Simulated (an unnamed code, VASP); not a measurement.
LuHfO2 in VASP and in the unnamed code

```
CELL_PARAMETERS angstrom
-3.40415 3.40415 2.64804
3.40415 -3.40415 2.64804
3.40415 3.40415 -2.64804
ATOMIC_POSITIONS crystal
Lu 0.25000 0.25000 0.00000
Lu 0.75000 0.75000 0.00000
Hf 0.75000 0.25000 0.50000
Hf 0.25000 0.75000 0.50000
O 0.66670 0.16670 0.83340
O 0.16670 0.33330 0.50000
O 0.33330 0.83330 0.16660
O 0.83330 0.66670 0.50000
```

Change from the starting cell: species swapped into the AlTlSe2 type (I4/mcm, No. 140).

Alike in both runs: task single point; functional PBE; k mesh 4 × 4 × 4; occupations gaussian, width 0.1 eV; no spin polarisation.

```csv
,VASP,unnamed code
version,VASP 6.6.1,unnamed code
potentials or method,"VASP PAW PBE potentials, release 64 (Lu, Hf_pv, O)","scalar-relativistic, plane waves, PAW"
plane-wave cutoff (eV),520,420
valence electrons in the cell,94,126
```

|  | VASP | unnamed code | unnamed code less VASP |
| --- | --- | --- | --- |
| gap on the k mesh at the Fermi level (eV) | none | none | - |
| pressure (GPa) | 8.3 | 8.7 | +0.49 |
| traceless stress, the component that is largest in VASP (GPa) | 25.01 | 25.03 | +0.011 |
| rms of the force components (eV/Å) | 0.078 | 0.116 | +0.0376 |

Atom by atom the forces differ by 0.038 eV/Å (rms over components). A gap of «none» marks a metal or a gap that the smearing closes. The functional is the same, so the differences come from potentials, cutoffs and numerics. VASP's potentials hold 94 valence electrons a cell and the unnamed code's 126, so a difference there can come from the potentials and not from the codes.

The k mesh is coarse, so the values compare programs but aren't converged. Spin-orbit coupling is off throughout.

Cost of the runs:

|  | VASP | unnamed code |
| --- | --- | --- |
| wall time | not given | 8.2 s |
| run on | 1 core | 1 thread |
| processor | Intel Xeon 8259CL | Intel Xeon at 2.6 GHz (Ice Lake) |
| launch command | `mpirun -np 1 vasp_std > vasp.out` | `dft run input.yaml --threads 1 --pin off --max-ram 2560MiB --backend cpu --events-out ev --progress --plain --runs-dir out` |

Each time is that of a single run on a host shared with other jobs, which can slow it. A time includes anything else that the run computed. The unnamed code was a development build.
